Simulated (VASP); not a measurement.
# V3F (P6_3/mmc) in VASP: notebook, part 2 of 2

VASP 6.6.1. Earlier steps stand in the parts before.

## 3. Relaxation of cell and atoms, PBE

This run uses another cell than the first one, of 12.50 Å³/atom.

INCAR reads:

```
SYSTEM = V3F
  PREC = Accurate
  ENCUT = 600
  EDIFF = 1E-6
  ISMEAR = 0
  SIGMA = 0.1
  LREAL = .FALSE.
  LASPH = .TRUE.
  NELM = 60
  ALGO = Normal
  ISIF = 3
  LWAVE = .FALSE.
  LCHARG = .FALSE.
  GGA = PE
  IBRION = 2
  NSW = 90
  EDIFFG = -0.04
```

KPOINTS reads:

```
regular mesh
0
G
  6 6 4
  0 0 0
```

POSCAR reads:

```
V3F
1.0
    5.2404024037      0.0000000000      0.0000000000
   -2.6202012018      4.5383216076      0.0000000000
    0.0000000000      0.0000000000      4.2062314828
V F
6 2
Direct
    0.8330000000      0.6660000000      0.2500000000
    0.1670000000      0.8330000000      0.7500000000
    0.3340000000      0.1670000000      0.2500000000
    0.1670000000      0.3340000000      0.7500000000
    0.8330000000      0.1670000000      0.2500000000
    0.6660000000      0.8330000000      0.7500000000
    0.3333333333      0.6666666667      0.2500000000
    0.6666666667      0.3333333333      0.7500000000
```

Potentials or basis: VASP PAW PBE potentials, release 64 (V_sv, F).

Started as:

```console
$ cat potpaw_PBE.64/V_sv/POTCAR potpaw_PBE.64/F/POTCAR > POTCAR
$ mpirun -np 1 vasp_std > vasp.out
```

OUTCAR:

```text
SYSTEM = V3F
   PREC = Accurate
   ENCUT = 600
   EDIFF = 1E-6
   ISMEAR = 0
   LREAL = .FALSE.
   LASPH = .TRUE.
   NELM = 60
   ISIF = 3
   GGA = PE
   IBRION = 2
   NSW = 90
   EDIFFG = -0.04

 ion  position               nearest neighbor table
   1  0.833  0.666  0.250-   6 2.59   6 2.59   2 2.59   2 2.59   5 2.61   3 2.61   5 2.63   3 2.63

   2  0.167  0.833  0.750-   3 2.59   3 2.59   1 2.59   1 2.59   4 2.61   6 2.61   4 2.63   6 2.63

   3  0.334  0.167  0.250-   2 2.59   2 2.59   4 2.59   4 2.59   1 2.61   5 2.61   1 2.63   5 2.63

   4  0.167  0.334  0.750-   3 2.59   3 2.59   5 2.59   5 2.59   2 2.61   6 2.61   2 2.63   6 2.63

   5  0.833  0.167  0.250-   6 2.59   6 2.59   4 2.59   4 2.59   1 2.61   3 2.61   1 2.63   3 2.63

   6  0.666  0.833  0.750-   5 2.59   5 2.59   1 2.59   1 2.59   4 2.61   2 2.61   4 2.63   2 2.63

   7  0.333  0.667  0.250-
   8  0.667  0.333  0.750-

  LATTYP: Found a hexagonal cell.
 ALAT       =     5.2404024037
 C/A-ratio  =     0.8026542923

  Lattice vectors:

 A1 = (   5.2404024037,   0.0000000000,   0.0000000000)
 A2 = (  -2.6202012018,   4.5383216076,   0.0000000000)
 A3 = (   0.0000000000,   0.0000000000,   4.2062314828)
[... 172 lines left out ...]
  volume of cell :      100.04
 maximum number of plane-waves:      3377
 NGX is ok and might be reduce to    42

--------------------------------------- Ionic step        1  -------------------------------------------

 number of electron      92.0000049 magnetization

 Free energy of the ion-electron system (eV)
  ---------------------------------------------------
  ext. energy  EPLUGINS =         0.00000000
  ---------------------------------------------------
  free energy    TOTEN  =       -55.79928330 eV

  energy without entropy =      -55.76337656  energy(sigma->0) =      -55.78132993

------------------------ aborting loop because EDIFF is reached ----------------------------------------

  FORCE on cell =-STRESS in cart. coord.  units (eV):
  Direction    XX          YY          ZZ          XY          YZ          ZX
  --------------------------------------------------------------------------------------
  -------------------------------------------------------------------------------------
  Total        2.5908158      2.5908158      3.5606847      0.0000000     -0.0000000      0.0000000
  in kB       41.4948346     41.4948346     57.0283789      0.0000000     -0.0000000      0.0000000
  external PRESSURE =      46.6726827 kB  Pullay stress =       0.0000000 kB
[... 239 lines left out ...]
--------------------------------------- Ionic step        7  -------------------------------------------

 number of electron      91.9999968 magnetization

 Free energy of the ion-electron system (eV)
  ---------------------------------------------------
  ext. energy  EPLUGINS =         0.00000000
  ---------------------------------------------------
  free energy    TOTEN  =       -56.27084675 eV

  energy without entropy =      -56.24750401  energy(sigma->0) =      -56.25917538

 E-fermi :   8.2050     XC(G=0): -11.9891

 val. band max:        8.1264613315   @ k =   0.3333   0.3333   0.5000
 cond. band min:       8.2382111060   @ k =   0.3333   0.3333   0.0000
 fundamental gap:      0.1117497745
 Fermi energy:         8.2050011874

 k-point     1 :       0.0000    0.0000    0.0000
  band No.  band energies     occupation
      1     -55.7667      2.00000
      2     -55.5969      2.00000
      3     -55.5969      2.00000
      4     -55.5791      2.00000
      5     -55.5058      2.00000
      6     -55.5058      2.00000
[... 1242 lines left out ...]
  FREE ENERGIE OF THE ION-ELECTRON SYSTEM (eV)
  ---------------------------------------------------
  free  energy   TOTEN  =       -56.2708467493 eV

  energy  without entropy=      -56.2475040100  energy(sigma->0) =      -56.25917538

 reached required accuracy - stopping structural energy minimisation
```

It took 6.6 min on 1 thread of Intel Xeon 6975P-C (Granite Rapids), shared host; peak memory 0.31 GiB.

What came out:

```
Free energy                           : -56.2708 eV
Relaxed volume                        : 13.35 Å³/atom
Relaxed cell                          : a = 5.369 Å, b = 5.369 Å, c = 4.279 Å, α = 90.00°, β = 90.00°, γ = 120.00°
Space group after relaxing (to 0.1 Å) : P6_3/mmc (No. 194)
Energy gained by relaxing             : 58.9 meV/atom
Ionic steps                           : 7
Pressure after relaxing               : 0.1 GPa
Largest force after relaxing          : 0.007 eV/Å
Band gap on the k mesh                : zero (bands 46 and 47 overlap by 0.29 eV)
```

Forces in eV/Å, atoms in the order of the input:
```
V    0.000 -0.007  0.000
V    0.006 -0.004  0.000
V    0.006  0.004  0.000
V    0.000  0.007  0.000
V   -0.006  0.004  0.000
V   -0.006 -0.004  0.000
F    0.000  0.000  0.000
F    0.000  0.000  0.000
```

Step by step:
```
step  energy change (eV)  largest force (eV/Å)  pressure (GPa)  volume (Å³)
   1              0.0000                1.1252            4.67       100.04
   2             -0.3415                0.6826           -1.44       105.40
   3             -0.3959                0.4707           -3.87       108.64
   4             -0.4336                0.3660            3.15       105.11
   5             -0.4653                0.0065            0.18       106.47
   6             -0.4687                0.0009            0.10       106.63
   7             -0.4716                0.0074            0.07       106.83
```

Final structure:
```xyz
8
Lattice="5.3692 0.0000 0.0000 -2.6846 4.6499 0.0000 0.0000 0.0000 4.2791" Properties=species:S:1:pos:R:3 pbc="T T T"
V     2.6846    3.2164    1.0698
V    -1.4431    3.9331    3.2093
V     1.2414    0.7168    1.0698
V     0.0000    1.4335    3.2093
V     4.1277    0.7168    1.0698
V     1.4431    3.9331    3.2093
F     0.0000    3.0999    1.0698
F     2.6846    1.5500    3.2093
```

Caveat: the k points lie up to 0.37 Å⁻¹ apart in the final cell; the run has no spin polarisation.

The gap in the log of VASP goes by the Fermi energy; the results here count the filled bands.